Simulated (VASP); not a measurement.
Set up this calculation in VASP 6.6.1, as the native input.

- Task: single point
- Functional: PBE
- Potentials or basis: VASP PAW PBE potentials, release 64 (Cr_pv, Ru_pv)
- Cutoff: 520 eV
- k mesh: 5 × 5 × 5
- Occupations: fermi-dirac, width 0.1 eV
- Spin: no spin polarisation
- Dipole correction: no
- Further INCAR settings: ALGO = Normal; EDIFF = 1e-06; NBANDS = 46

The structure of Cr5Ru lies in POSCAR:

```
Cr5Ru
1.0
    0.0000000000      3.3225078041      3.3225078041
    3.3225078041      0.0000000000      3.3225078041
    3.3225078041      3.3225078041      0.0000000000
Cr Ru
5 1
Direct
    0.6238404614      0.6238404614      0.6238404614
    0.1284786158      0.6238404614      0.6238404614
    0.6238404614      0.6238404614      0.1284786158
    0.6238404614      0.1284786158      0.6238404614
    0.2500000000      0.2500000000      0.2500000000
    0.0000000000      0.0000000000      0.0000000000
```

One way to write it, as run:

INCAR

```
SYSTEM = Cr5Ru
PREC = Accurate
ENCUT = 520
EDIFF = 1E-6
ISMEAR = -1
SIGMA = 0.1
LREAL = .False.
LASPH = .True.
NELM = 60
ALGO = Normal
ISIF = 2
LWAVE = .False.
LCHARG = .False.
GGA = PE
NBANDS = 46
```

KPOINTS

```
regular mesh
0
Gamma
  5 5 5
  0 0 0
```

Potentials or basis: VASP PAW PBE potentials, release 64 (Cr_pv, Ru_pv).

Command:

```console
$ cat potpaw_PBE.64/Cr_pv/POTCAR potpaw_PBE.64/Ru_pv/POTCAR > POTCAR
$ mpirun -np 1 vasp_std > vasp.out
```

Results of the run:

| Property | Result |
| --- | --- |
| Pressure | -0.2 GPa |
| Largest force | 0.019 eV/Å |
| Band gap on the k mesh | zero (bands 37 and 38 overlap by 0.14 eV) |

Caveat: the run has no spin polarisation.

Wall time 50 s on 1 thread of Intel(R) Xeon(R) Platinum 8259CL CPU @ 2.50GHz (Skylake/Cascade Lake), with other jobs on the host, peak memory 0.21 GiB.
